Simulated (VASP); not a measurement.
## SiC5: single point with PBE

The system is SiC5.

```xyz
6
Lattice="0.0000 3.5415 3.5415 3.5415 0.0000 3.5415 3.5415 3.5415 0.0000" Properties=species:S:1:pos:R:3 pbc="T T T"
Si    0.0000    0.0000    0.0000
C     1.7707    1.7707    1.7707
C     4.4268    2.6561    2.6561
C     4.4268    4.4268    4.4268
C     2.6561    4.4268    2.6561
C     2.6561    2.6561    4.4268
```

The cell was generated, and may not be a known phase.

* Program: VASP 6.6.1
* Task: single point
* Functional: PBE
* Potentials or basis: VASP PAW PBE potentials, release 64 (Si, C)
* Cutoff: 600 eV
* k mesh: 4 × 4 × 4
* Occupations: gaussian, width 0.1 eV
* Spin: collinear spin
* Starting moments: [0.0, 1.0, 1.0, 1.0, 1.0, 1.0] μB
* Dipole correction: no
* Further INCAR settings: ALGO = Normal; EDIFF = 1e-06; NBANDS = 25

* Pressure: -24.3 GPa
* Band gap on the k mesh: zero (filled and empty bands overlap)
* Net moment: 0.00 μB per cell
* Valence electrons inside the program's atomic spheres: Si 1.37; C 1.94, 1.96 (each value once)

Levels at points of the mesh, in eV from the Fermi level:
Spin up:
```csv
k point,band 10,band 11,band 12,band 13,band 14,band 15
"(0.00, 0.00, 0.00)",-3.26,-1.31,-1.31,-0.63,-0.63,-0.63
"(0.50, 0.00, 0.00)",-0.62,-0.62,-0.01,0.18,0.18,1.04
"(0.50, 0.50, 0.00)",-0.95,0.47,0.48,0.54,0.54,0.58
```
Spin down:
| k point | band 10 | band 11 | band 12 | band 13 | band 14 | band 15 |
| --- | --- | --- | --- | --- | --- | --- |
| (0.00, 0.00, 0.00) | -3.26 | -1.31 | -1.31 | -0.63 | -0.63 | -0.63 |
| (0.50, 0.00, 0.00) | -0.62 | -0.62 | -0.01 | 0.18 | 0.18 | 1.04 |
| (0.50, 0.50, 0.00) | -0.95 | 0.47 | 0.48 | 0.54 | 0.54 | 0.58 |

Wall time 82 s on 1 thread of Intel Xeon 8481C, on a shared host, peak memory 0.29 GiB.

Caveat: the k points lie up to 0.38 Å⁻¹ apart, too coarse for converged energies and pressures of a metal.
